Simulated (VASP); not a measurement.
Write the native input for VASP 6.6.1 that does the following.

```
Task                   : relaxation of cell and atoms
Functional             : PBE
Potentials or basis    : VASP PAW PBE potentials, release 64 (Sn_d, Ge_d, O)
Cutoff                 : 600 eV
k mesh                 : 3 × 3 × 3
Occupations            : gaussian, width 0.15 eV
Spin                   : no spin polarisation
Dipole correction      : no
Further INCAR settings : ALGO = Normal; EDIFF = 1e-07; IBRION = 2; EDIFFG = -0.08; NSW = 36; ISIF = 3
```

The structure of Sn2GeO3 lies in POSCAR:

```
Sn2GeO3
1.0
    5.5675860700      0.0000000000      0.0000000000
   -2.7837930400      4.8216709800      0.0000000000
    0.0000000000      0.0000000000      3.6962492300
Sn Ge O
2 1 3
Direct
    0.6666666700      0.3333333300      0.0000000000
    0.3333333300      0.6666666700      0.0000000000
    0.0000000000      0.0000000000      0.0000000000
    0.0000000000      0.5000000000      0.5000000000
    0.5000000000      0.5000000000      0.5000000000
    0.5000000000      0.0000000000      0.5000000000
```

The cell was generated, and may not be a known phase.

One way to write it, as run:

INCAR

```
ALGO     = Normal         # electronic algorithm
EDIFF    = 1E-7           # SCF threshold, eV
EDIFFG   = -0.08          # ionic threshold
ENCUT    = 600            # plane-wave cutoff, eV
GGA      = PE             # functional
GGA_COMPAT= F            
IBRION   = 2              # ionic algorithm
ISIF     = 3              # what is computed and relaxed
ISMEAR   = 0              # smearing method
LASPH    = T              # aspherical terms in the spheres
LCHARG   = F              # write CHGCAR
LREAL    = F              # projectors in reciprocal space
LWAVE    = F              # write WAVECAR
NELM     = 120            # most SCF steps
NELMIN   = 4            
NSW      = 36             # ionic steps
PREC     = Accurate       # precision mode
SIGMA    = 0.15           # smearing width, eV
```

KPOINTS

```
k-points
0
Gamma
  3 3 3
```

Potentials or basis: VASP PAW PBE potentials, release 64 (Sn_d, Ge_d, O).

Launch:

```sh
$ cat potpaw_PBE.64/Sn_d/POTCAR potpaw_PBE.64/Ge_d/POTCAR potpaw_PBE.64/O/POTCAR > POTCAR
$ mpirun -np 1 vasp_std > vasp.out
```

Results of the run:

The relaxed volume is 15.98 Å³/atom. The relaxed cell is a = 5.914 Å, b = 5.914 Å, c = 3.165 Å, α = 90.00°, β = 90.00°, γ = 120.00° and the space group after relaxing (to 0.1 Å) is P6/mmm (No. 191). The energy gained by relaxing is 260.4 meV/atom. The ionic steps are 7, the pressure after relaxing is 0.1 GPa and the band gap on the k mesh is zero (bands 30 and 31 overlap by 0.76 eV).

Caveat: the k points lie up to 0.66 Å⁻¹ apart in the final cell, too coarse for converged energies and pressures of a metal; spin-orbit coupling is left out, which moves the levels of the heavy elements.

Run time: 3.9 min on 1 thread of Intel Xeon 8481C, with other jobs on the host, peak memory 0.28 GiB.
